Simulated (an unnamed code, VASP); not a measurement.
**GePt: VASP beside the unnamed code**

```
Ge Pt
1.0
     5.70489    0.00000    0.00000
     0.00000    3.67587    0.00000
     0.00000    0.00000    6.04677
Ge Pt
4 4
Direct
  0.81460 0.75000 0.58812
  0.18540 0.25000 0.41188
  0.31460 0.75000 0.91188
  0.68540 0.25000 0.08812
  0.99904 0.75000 0.19141
  0.00096 0.25000 0.80859
  0.49904 0.75000 0.30859
  0.50096 0.25000 0.69141
```

Alike in both runs: functional LDA; k mesh 6 × 10 × 6; occupations gaussian, width 0.1 eV; no spin polarisation.

The unnamed code relaxed the structure, and its values are those at the end. VASP's run is a single point on that final structure, the one shown.

|  | VASP | unnamed code |
| --- | --- | --- |
| version | VASP 6.6.1 | unnamed code |
| potentials or method | VASP PAW LDA potentials, release 64 (Ge_d, Pt) | scalar-relativistic, plane waves, PAW |
| plane-wave cutoff (eV) | 520 | 420 |
| valence electrons in the cell | 96 | 128 |

|  | VASP | unnamed code | unnamed code less VASP |
| --- | --- | --- | --- |
| gap on the k mesh at the Fermi level (eV) | none | none | - |
| pressure (GPa) | 0.7 | 0.0 | -0.70 |
| rms of the force components (eV/Å) | 0.012 | 0.000 | -0.0114 |

The unnamed code warns that its potentials were made for another functional, while VASP's fit it. LDA's correlation is that of Perdew and Zunger in VASP and of Perdew and Wang (1992) in the unnamed code. A gap of «none» marks a metal or a gap that the smearing closes. VASP's potentials hold 96 valence electrons a cell and the unnamed code's 128, so a difference there can come from the potentials and not from the codes.

Neither program's run includes spin-orbit coupling.

Run times:

- unnamed code: 34 s of wall time on 8 threads of an Intel Xeon 6975P-C (Granite Rapids), started by `dft run input.yaml --threads 8 --pin off --max-ram 24576MiB --backend cpu --events-out ev --progress --plain --runs-dir out`.

Each time is that of a single run on a host shared with other jobs, which can slow it. The unnamed code's time covers its whole relaxation, of 8 steps. The unnamed code was a development build. These times show the scale of the cost.
